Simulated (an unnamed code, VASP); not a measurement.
# One calculation of Ta, two programs

```
Ta
1.0
     3.30457    0.00000    0.00000
     0.00000    3.30457    0.00000
     0.00000    0.00000   24.91372
Ta
7
Cartesian
  1.6523 1.6523 7.6599
  0.0000 0.0000 9.1125
  1.6523 1.6523 10.7678
  0.0000 0.0000 12.4569
  1.6523 1.6523 14.1459
  0.0000 0.0000 15.8012
  1.6523 1.6523 17.2538
```

Alike in both runs: functional r2SCAN; k mesh 11 × 11 × 1; occupations gaussian, width 0.1 eV; no spin polarisation.

The unnamed code relaxed the structure, and its values are those at the end. VASP's run is a single point on that final structure, the one shown.

|  | VASP | unnamed code |
| --- | --- | --- |
| version | VASP 6.6.1 | unnamed code |
| potentials or method | VASP PAW PBE potentials, release 64 (Ta_pv) | scalar-relativistic, plane waves, PAW |
| plane-wave cutoff (eV) | 520 | 500 |
| valence electrons in the cell | 77 | 91 |

VASP gave:

| Item | Value |
| --- | --- |
| gap on the k mesh at the Fermi level (eV) | none |
| rms of the force components (eV/Å) | 0.012 |
| work function, face that differs most (eV) | 3.82 |

Question: Estimate the unnamed code's values.

Answer: gap on the k mesh at the Fermi level (eV): none; rms of the force components (eV/Å): 0.001; work function, face that differs most (eV): 3.82.

VASP's potentials were made for PBE, not for r2SCAN. A gap of «none» marks a metal or a gap that the smearing closes. VASP's potentials hold 77 valence electrons a cell and the unnamed code's 91, so a difference there can come from the potentials and not from the codes. The unnamed code's warnings: xc potential rough in thin density.

Spin-orbit coupling is off throughout.

Time and hardware:

|  | unnamed code | VASP |
| --- | --- | --- |
| wall time | 291 s | not given |
| run on | 1 thread | 1 core |
| processor | Intel Xeon Platinum 8488C (Sapphire Rapids) | AMD EPYC 9R45 (Zen 5) |
| launch command | `dft run input.yaml --threads 1 --pin off --max-ram 2560MiB --backend cpu --events-out ev --progress --plain --runs-dir out` | `mpirun -np 1 vasp_std > vasp.out` |

Each run was timed once on a host shared with other jobs, which can slow it. The unnamed code's time covers its whole relaxation, of 6 steps. The unnamed code was a development build. These times show the scale of the cost.
